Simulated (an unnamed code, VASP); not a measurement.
# Two plane-wave programs on AlCu

```xyz
2
Lattice="2.9975 0.0000 0.0000 0.0000 2.9975 0.0000 0.0000 0.0000 2.9975" Properties=species:S:1:pos:R:3 pbc="T T T"
Al    0.0000    0.0000    0.0000
Cu    1.4988    1.4988    1.4988
```

Alike in both runs: task relaxation of cell and atoms; functional r2SCAN; k mesh 14 × 14 × 14; occupations gaussian, width 0.1 eV; no spin polarisation.

|  | VASP | unnamed code |
| --- | --- | --- |
| version | VASP 6.6.1 | unnamed code |
| potentials or method | VASP PAW PBE potentials, release 64 (Al, Cu) | scalar-relativistic, plane waves, PAW |
| plane-wave cutoff (eV) | 600 | 520 |
| valence electrons in the cell | 14 | 22 |

```csv
,VASP,unnamed code,unnamed code less VASP
"gap on the k mesh at the Fermi level, each at its own relaxed structure (eV)",none,none,-
relaxed volume (Å³/atom),12.92,12.93,+0.003
relaxed length of the cell vector where the two differ most in proportion (Å),2.957,2.957,+0.0002
```

VASP's potentials were made for PBE, not for r2SCAN. A gap of «none» marks a metal or a gap that the smearing closes. VASP's potentials hold 14 valence electrons a cell and the unnamed code's 22, so a difference there can come from the potentials and not from the codes.

Cost of the runs:

- unnamed code: 37 s of wall time on 1 thread of an Arm Neoverse V1, started by `dft run input.yaml --threads 1 --pin off --max-ram 2048MiB --backend cpu --events-out ev --progress --plain --runs-dir out`.

Each run was timed once on a shared host, so it is rough. The unnamed code's time covers its whole relaxation, of 5 steps. The unnamed code was a development build.
